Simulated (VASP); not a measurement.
Input of a VASP 6.6.1 run:

The input INCAR:

```
  PREC = Accurate
  ENCUT = 520
  EDIFF = 1E-7
  ISMEAR = 0
  SIGMA = 0.1
  LREAL = F
  LASPH = T
  NELM = 80
  ALGO = Fast
  ISIF = 2
  LWAVE = F
  LCHARG = F
  GGA = PS
  NBANDS = 44
```

The input KPOINTS:

```
regular mesh
0
Gamma
  12 12 8
```

The input POSCAR:

```
CoSn
1.0
    5.2197158217      0.0000000000      0.0000000000
   -2.6098579108      4.5204065021      0.0000000000
    0.0000000000      0.0000000000      4.3352107598
Co Sn
3 3
Direct
    0.0000000000      0.5000000000      0.0000000000
    0.5000000000      0.5000000000      0.0000000000
    0.5000000000      0.0000000000      0.0000000000
    0.6666666667      0.3333333333      0.5000000000
    0.3333333333      0.6666666667      0.5000000000
    0.0000000000      0.0000000000      0.0000000000
```

Potentials or basis: VASP PAW PBE potentials, release 64 (Co, Sn_d).

Launch:

```bash
$ cat potpaw_PBE.64/Co/POTCAR potpaw_PBE.64/Sn_d/POTCAR > POTCAR
$ mpirun -np 1 vasp_std > vasp.out
```

**Question.** Predict the pressure.

**Answer.** -5.0 GPa.

**Question.** Predict the band gap on the k mesh.

**Answer.** Zero (an odd number of electrons rules out a gap without spin polarisation).

Stress tensor (GPa, compression positive):
```
-2.57  0.00  0.00
 0.00 -2.57  0.00
 0.00  0.00 -9.95
```

Caveat: the cell differs from its parent crystal (strain along c alone, the other axes held: +4.0 %); the cell stands under tension; the PAW data sets were made with another functional, which shifts forces and pressure a little; spin-orbit coupling is left out, which moves the levels of the heavy elements; the run has no spin polarisation. Spin polarisation is off, so any magnetic state and its effect on volume and gap are missing.

Timing: the PBEsol single point behind this (6 atoms in its input) needed 4.2 min of wall time on one MPI rank of Intel Xeon 6975P-C (Granite Rapids). The host was shared with other jobs, which can slow a run.
